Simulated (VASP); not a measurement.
# Mo2CCl2 in VASP: relaxation of the atoms with PBE+D3(BJ)

Aim: the relaxation of the atoms of Mo2CCl2 with PBE+D3(BJ).

Program: VASP 6.6.1. These are calculated values, not measurements. Logs are shortened: lines on timing, memory, paths and dates and some standing lists are left out, and cuts for length are marked.

**1. The cell of the first run**

The cell holds a slab with vacuum, 5 atoms: a = 3.336 Å, b = 3.336 Å, c = 22.390 Å, α = 90.00°, β = 90.00°, γ = 120.00°.

**2. Relaxation of the atoms, PBE+D3(BJ)**

INCAR reads:

```
SYSTEM = Mo2CCl2
  PREC = Accurate
  ENCUT = 520
  EDIFF = 1E-7
  ISMEAR = 0
  SIGMA = 0.05
  LREAL = .False.
  LASPH = .True.
  NELM = 120
  ALGO = Normal
  ISIF = 2
  LWAVE = .False.
  LCHARG = .False.
  LDIPOL = .True.
  IDIPOL = 3
  DIPOL = 0.5 0.5 0.500
  GGA = PE
  IVDW = 12
  IBRION = 2
  NSW = 60
  EDIFFG = -0.04
  GGA_COMPAT = .False.
  NELMIN = 4
  NELMDL = -8
```

KPOINTS reads:

```
Automatic mesh
0
Gamma
  9 9 1
  0 0 0
```

POSCAR reads:

```
Mo2CCl2
1.0
    3.3362295842      0.0000000000      0.0000000000
   -1.6681147921      2.8892595727      0.0000000000
    0.0000000000      0.0000000000     22.3895064972
Mo C Cl
2 1 2
Direct
    0.3333333333      0.6666666667      0.5415132803
    0.6666666667      0.3333333333      0.4584867068
    0.0000000000      0.0000000000      0.5000000036
    0.6666666667      0.3333333333      0.6203578672
    0.3333333333      0.6666666667      0.3796421328
```

Potentials or basis: VASP PAW PBE potentials, release 64 (Mo_sv, C, Cl).

Launch:

```bash
$ cat potpaw_PBE.64/Mo_sv/POTCAR potpaw_PBE.64/C/POTCAR potpaw_PBE.64/Cl/POTCAR > POTCAR
$ mpirun -np 1 vasp_std > vasp.out
```

OUTCAR:

```text
SYSTEM = Mo2CCl2
   PREC = Accurate
   ENCUT = 520
   EDIFF = 1E-7
   ISMEAR = 0
   LREAL = .False.
   LASPH = .True.
   NELM = 120
   ISIF = 2
   GGA = PE
   IVDW = 12
   IBRION = 2
   NSW = 60
   EDIFFG = -0.04
   NELMIN = 4
   NELMDL = -8
 IVDW          = 12

 ion  position               nearest neighbor table
   1  0.333  0.667  0.542-   3 2.14   3 2.14   3 2.14   4 2.61   4 2.61   4 2.61   2 2.68   2 2.68
                             2 2.68
   2  0.667  0.333  0.458-   3 2.14   3 2.14   3 2.14   5 2.61   5 2.61   5 2.61   1 2.68   1 2.68
                             1 2.68
   3  0.000  0.000  0.500-   1 2.14   1 2.14   1 2.14   2 2.14   2 2.14   2 2.14
   4  0.667  0.333  0.620-   1 2.61   1 2.61   1 2.61
   5  0.333  0.667  0.380-   2 2.61   2 2.61   2 2.61

  LATTYP: Found a hexagonal cell.
 ALAT       =     3.3362295842
 C/A-ratio  =     6.7110209091

  Lattice vectors:

 A1 = (   3.3362295842,   0.0000000000,   0.0000000000)
 A2 = (  -1.6681147921,   2.8892595727,   0.0000000000)
 A3 = (   0.0000000000,   0.0000000000,  22.3895064972)

Analysis of symmetry for initial positions (statically):
=====================================================================
 Subroutine PRICEL returns:
 Original cell was already a primitive cell.

 Routine SETGRP: Setting up the symmetry group for a
 hexagonal supercell.

 Subroutine GETGRP returns: Found 12 space group operations
 (whereof 12 operations were pure point group operations)
 out of a pool of 24 trial point group operations.

The static configuration has the point symmetry D_3d.

Analysis of symmetry for dynamics (positions and initial velocities):
=====================================================================
 Subroutine PRICEL returns:
 Original cell was already a primitive cell.

 Routine SETGRP: Setting up the symmetry group for a
 hexagonal supercell.

 Subroutine GETGRP returns: Found 12 space group operations
 (whereof 12 operations were pure point group operations)
 out of a pool of 24 trial point group operations.

The dynamic configuration has the point symmetry D_3d.

 Subroutine INISYM returns: Found 12 space group operations
 (whereof 12 operations are pure point group operations),
 and found     1 'primitive' translations

----------------------------------------------------------------------------------------

                                     Primitive cell

  volume of cell :     215.8177

  direct lattice vectors                    reciprocal lattice vectors
     3.336229584  0.000000000  0.000000000     0.299739564  0.173054718  0.000000000
    -1.668114792  2.889259573  0.000000000     0.000000000  0.346109436  0.000000000
     0.000000000  0.000000000 22.389506497     0.000000000  0.000000000  0.044663780

  length of vectors
     3.336229584  3.336229584 22.389506497     0.346109436  0.346109436  0.044663780

  position of ions in fractional coordinates (direct lattice)
     0.333333333  0.666666667  0.541513280
     0.666666667  0.333333333  0.458486707
     0.000000000  0.000000000  0.500000004
     0.666666667  0.333333333  0.620357867
     0.333333333  0.666666667  0.379642133

  ion indices of the primitive-cell ions
   primitive index   ion index
                 1           1
                 2           2
                 3           3
                 4           4
                 5           5

----------------------------------------------------------------------------------------

 KPOINTS: Automatic mesh

Automatic generation of k-mesh.
 Grid dimensions read from file:
 generate k-points for:    9    9    1

 Generating k-lattice:

  Cartesian coordinates                     Fractional coordinates (reciprocal lattice)
     0.033304396  0.019228302  0.000000000     0.111111111  0.000000000  0.000000000
     0.000000000  0.038456604  0.000000000     0.000000000  0.111111111  0.000000000
     0.000000000  0.000000000  0.044663780     0.000000000  0.000000000  1.000000000

  Length of vectors
     0.038456604  0.038456604  0.044663780

  Shift w.r.t. Gamma in fractional coordinates (k-lattice)
     0.000000000  0.000000000  0.000000000

 Subroutine IBZKPT returns following result:
 ===========================================

 Found     12 irreducible k-points:

 Following reciprocal coordinates:
            Coordinates               Weight
  0.000000  0.000000  0.000000      1.000000
  0.111111  0.000000  0.000000      6.000000
  0.222222 -0.000000  0.000000      6.000000
  0.333333  0.000000  0.000000      6.000000
  0.444444 -0.000000  0.000000      6.000000
  0.111111  0.111111  0.000000      6.000000
  0.222222  0.111111  0.000000     12.000000
  0.333333  0.111111  0.000000     12.000000
  0.444444  0.111111  0.000000      6.000000
  0.222222  0.222222  0.000000      6.000000
  0.333333  0.222222  0.000000     12.000000
  0.333333  0.333333  0.000000      2.000000
   k-points           NKPTS =     12   k-points in BZ     NKDIM =     12   number of bands    NBANDS=     27
   number of dos      NEDOS =    301   number of ions     NIONS =      5
   total plane-waves  NPLWV = 131712
   dimension x,y,z NGX =    28 NGY =   28 NGZ =  168
   dimension x,y,z NGXF=    56 NGYF=   56 NGZF=  336
   ions per type =               2   1   2
   NGX,Y,Z   is equivalent  to a cutoff of  13.95, 13.95, 12.47 a.u.
   NGXF,Y,Z  is equivalent  to a cutoff of  27.91, 27.91, 24.95 a.u.
 SYSTEM =  Mo2CCl2
   PREC   = accura    normal or accurate (medium, high low for compatibility)
   ISTART =      0    job   : 0-new  1-cont  2-samecut
   ICHARG =      2    charge: 1-file 2-atom 10-const
   ISPIN  =      1    spin polarized calculation?
   LNONCOLLINEAR =      F non collinear calculations
   LSORBIT =      F    spin-orbit coupling
   LASPH  =      T    aspherical Exc in radial PAW
   ENCUT  =  520.0 eV  38.22 Ry    6.18 a.u.   6.20  6.20 41.63*2*pi/ulx,y,z
   NELM   =    120;   NELMIN=  4; NELMDL= -8     # of ELM steps
   EDIFF  = 0.1E-06   stopping-criterion for ELM
   LREAL  =      F    real-space projection
   EDIFFG = -.4E-01   stopping-criterion for IOM
   NSW    =     60    number of steps for IOM
   IBRION =      2    ionic relax: 0-MD 1-quasi-New 2-CG
   NFREE  =      1    steps in history (QN), initial steepest desc. (CG)
   ISIF   =      2    stress and relaxation
   ISYM   =      2    0-nonsym 1-usesym 2-fastsym
   POTIM  = 0.5000    time-step for ionic-motion
   TEBEG  =    0.0;   TEEND  =   0.0 temperature during run
   PSTRESS=    0.0 pullay stress
   NELECT =      46.0000    total number of electrons
   NUPDOWN=      -1.0000    fix difference up-down
   EMIN   =  10.00;   EMAX   =-10.00  energy-range for DOS
   EFERMI =   0.00;   METHOD = LEGACY
   ISMEAR =     0;   SIGMA  =   0.05  broadening in eV -4-tet -1-fermi 0-gaus
   EFERMI_NEDOS =   21; number of points for ismear=-14 and -15
   IALGO  =     38    algorithm
   IMIX   =      4    mixing-type and parameters
     AMIX     =   0.40;   BMIX     =  1.00
     AMIX_MAG =   1.60;   BMIX_MAG =  1.00
  volume/ion in A,a.u.               =      43.16       291.28
  Fermi-wavevector in a.u.,A,eV,Ry     =   0.977909  1.847980 13.011333  0.956306
  Thomas-Fermi vector in A             =   2.108643
   LORBIT       =      0    0 simple, 1 ext, 2 COOP (PROOUT), +10 PAW based schemes
   GGA     = PE    functional components
   LHFCALC =     F    Hartree Fock is set to
   AEXX    =    0.0000 exact exchange contribution
   IVDW    =    12    specifies the selected vdW correction
   LEPSILON=     F    determine dielectric tensor
   LRPA    =     F    only Hartree local field effects (RPA)
 conjugate gradient relaxation of ions
 non-spin polarized calculation
 Gauss-broadening in eV      SIGMA  =   0.05
  energy-cutoff  :      520.00
  volume of cell :      215.82
 maximum number of plane-waves:      5836
 NGX is ok and might be reduce to    28
   NGX = 13   NGY = 13   NGZ = 83

 number of electron      46.0000007 magnetization

 dipolmoment           0.000000      0.000000      0.000003 electrons x Angstroem

 Free energy of the ion-electron system (eV)
  ---------------------------------------------------
  ext. energy  EPLUGINS =         0.00000000
  ---------------------------------------------------
  free energy    TOTEN  =       -36.86522443 eV

  energy without entropy =      -36.86450191  energy(sigma->0) =      -36.86486317

 E-fermi :   0.3405     XC(G=0):  -4.5049

 val. band max:        0.2737922975   @ k =   0.2222   0.2222   0.0000
 cond. band min:       0.4068846813   @ k =   0.1111   0.1111   0.0000
 fundamental gap:      0.1330923839
 Fermi energy:         0.3404934257

 k-point     1 :       0.0000    0.0000    0.0000
  band No.  band energies     occupation
      1     -61.5960      2.00000
      2     -61.3771      2.00000
      3     -36.0526      2.00000
      4     -35.6510      2.00000
      5     -35.6510      2.00000
      6     -35.3742      2.00000
[... 19 lines left out ...]
     26       1.3997      0.00000
     27       1.5045      0.00000

 k-point     2 :       0.1111    0.0000    0.0000
  band No.  band energies     occupation
      1     -61.5877      2.00000
      2     -61.3805      2.00000
      3     -36.0498      2.00000
      4     -35.7111      2.00000
      5     -35.6714      2.00000
      6     -35.3855      2.00000
[... 19 lines left out ...]
     26       1.5655      0.00000
     27       1.6578      0.00000

 k-point     3 :       0.2222   -0.0000    0.0000
  band No.  band energies     occupation
      1     -61.5649      2.00000
      2     -61.3907      2.00000
      3     -36.0488      2.00000
      4     -35.8380      2.00000
      5     -35.7186      2.00000
      6     -35.4068      2.00000
[... 234 lines left out ...]
      1     -61.4889      2.00000
      2     -61.4390      2.00000
      3     -36.0495      2.00000
      4     -36.0034      2.00000
      5     -35.9056      2.00000
      6     -35.4037      2.00000
[... 19 lines left out ...]
     26       2.0177      0.00000
     27       2.7164      0.00000

 k-point    12 :       0.3333    0.3333    0.0000
  band No.  band energies     occupation
      1     -61.4627      2.00000
      2     -61.4627      2.00000
      3     -36.0050      2.00000
      4     -36.0050      2.00000
      5     -35.9772      2.00000
      6     -35.4190      2.00000
[... 19 lines left out ...]
     26       1.8024      0.00000
     27       3.4270      0.00000

------------------------ aborting loop because EDIFF is reached ----------------------------------------

 vacuum level on the upper side and lower side of the slab       (xc-potential included)        -0.009        -0.009

 Edisp (eV)   -1.55886

 E8    (eV) :    -0.6748

  FORCE on cell =-STRESS in cart. coord.  units (eV):
  Direction    XX          YY          ZZ          XY          YZ          ZX
  --------------------------------------------------------------------------------------
  -------------------------------------------------------------------------------------
  Total       0.06524     0.06524     0.08009     0.00000    -0.00000     0.00000
  in kB       0.48431     0.48431     0.59458     0.00000    -0.00000     0.00000
  external pressure =        0.52 kB  Pullay stress =        0.00 kB

 VOLUME and BASIS-vectors are now :
 -----------------------------------------------------------------------------
  energy-cutoff  :      520.00
  volume of cell :      215.82
      direct lattice vectors                 reciprocal lattice vectors
     3.336229584  0.000000000  0.000000000     0.299739564  0.173054718  0.000000000
    -1.668114792  2.889259573  0.000000000     0.000000000  0.346109436  0.000000000
     0.000000000  0.000000000 22.389506497     0.000000000  0.000000000  0.044663780

 POSITION                                       TOTAL-FORCE (eV/Angst)
 -----------------------------------------------------------------------------------
     -0.00000      1.92617     12.12422         0.000000      0.000000      0.026252
      1.66811      0.96309     10.26529        -0.000000      0.000000     -0.026252
      0.00000      0.00000     11.19475        -0.000000      0.000000      0.000000
      1.66811      0.96309     13.88951        -0.000000      0.000000      0.014739
     -0.00000      1.92617      8.50000         0.000000     -0.000000     -0.014739
 -----------------------------------------------------------------------------------
    total drift:                               -0.000000      0.000000      0.000919

  FREE ENERGIE OF THE ION-ELECTRON SYSTEM (eV)
  ---------------------------------------------------
  free  energy   TOTEN  =       -38.4240892831 eV

  energy  without entropy=      -38.4233667658  energy(sigma->0) =      -38.42372802

 reached required accuracy - stopping structural energy minimisation

 vacuum level on the upper side and lower side of the slab         4.733         4.733
```

Run time: 4.3 min. Hardware: 1 thread of Intel Xeon 8259CL, shared host; peak memory 0.4 GiB.

What came out:

```
Free energy                  : -38.4241 eV
Largest force after relaxing : 0.026 eV/Å
Band gap on the k mesh       : 0.13 eV (least direct gap 0.37 eV)
Dispersion energy per atom   : -0.312 eV
```

Forces on the atoms (eV/Å):
```
Mo   0.000  0.000  0.026
Mo   0.000  0.000 -0.026
C    0.000  0.000  0.000
Cl   0.000  0.000  0.015
Cl   0.000  0.000 -0.015
```

Final structure:
```
Mo C Cl
1.0
     3.33623    0.00000    0.00000
    -1.66811    2.88926    0.00000
     0.00000    0.00000   22.38951
Mo C Cl
2 1 2
Direct
  0.33333 0.66667 0.54151
  0.66667 0.33333 0.45849
  0.00000 0.00000 0.50000
  0.66667 0.33333 0.62036
  0.33333 0.66667 0.37964
```

Levels at points of the mesh, in eV from the valence-band top:
```csv
k point,band 21,band 22,band 23,band 24,band 25,band 26
"(0.00, 0.00, 0.00)",-2.96,-2.96,-0.03,0.62,0.62,1.13
```

Caveat: the relaxation stopped at its first step, so nothing moved.
